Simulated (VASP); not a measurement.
C:

```
C
1.0
     3.75460    0.00000    0.00000
     0.00000    3.75460    0.00000
     0.00000    0.00000    3.75460
C
8
Cartesian
  0.0000 0.0000 0.0000
  1.8773 1.8773 1.8773
  0.9387 0.0000 1.8773
  2.8160 0.0000 1.8773
  1.8773 0.9387 0.0000
  1.8773 2.8160 0.0000
  0.0000 1.8773 0.9387
  0.0000 1.8773 2.8160
```

```yaml
Program: VASP 6.6.1
Task: relaxation of cell and atoms
Functional: LDA
Potentials_or_basis: VASP PAW LDA potentials, release 64 (C)
Cutoff: 600 eV
k_mesh: 7 × 7 × 7
Occupations: fermi-dirac, width 0.1 eV
Spin: no spin polarisation
```

At the start: pressure 6.3 GPa; volume 6.62 Å³/atom.

Task: Where does the relaxation end?

Result: Over 3 steps the energy falls by 4.1 meV/atom and the volume is 6.83 Å³/atom (+3.3 %); space group Pm-3n (No. 223, to 0.1 Å) before and after.

The path:
```tsv
step	energy change (eV)	largest force (eV/Å)	pressure (GPa)	volume (Å³)
1	0.0000	0.0000	6.27	52.93
2	-0.0323	0.0000	-0.92	54.94
3	-0.0331	0.0000	0.01	54.66
```

Final structure:
```xyz
8
Lattice="3.7951 0.0000 0.0000 0.0000 3.7951 0.0000 0.0000 0.0000 3.7951" Properties=species:S:1:pos:R:3 pbc="T T T"
C     0.0000    0.0000    0.0000
C     1.8976    1.8976    1.8976
C     0.9488    0.0000    1.8976
C     2.8463    0.0000    1.8976
C     1.8976    0.9488    0.0000
C     1.8976    2.8463    0.0000
C     0.0000    1.8976    0.9488
C     0.0000    1.8976    2.8463
```

Time and hardware: the LDA cell relaxation behind this (8 atoms in its input) took 44 s on one MPI rank of Intel Xeon 8481C. Launch command: `mpirun -np 1 vasp_std > vasp.out`. The host was shared with other jobs, which can slow a run.
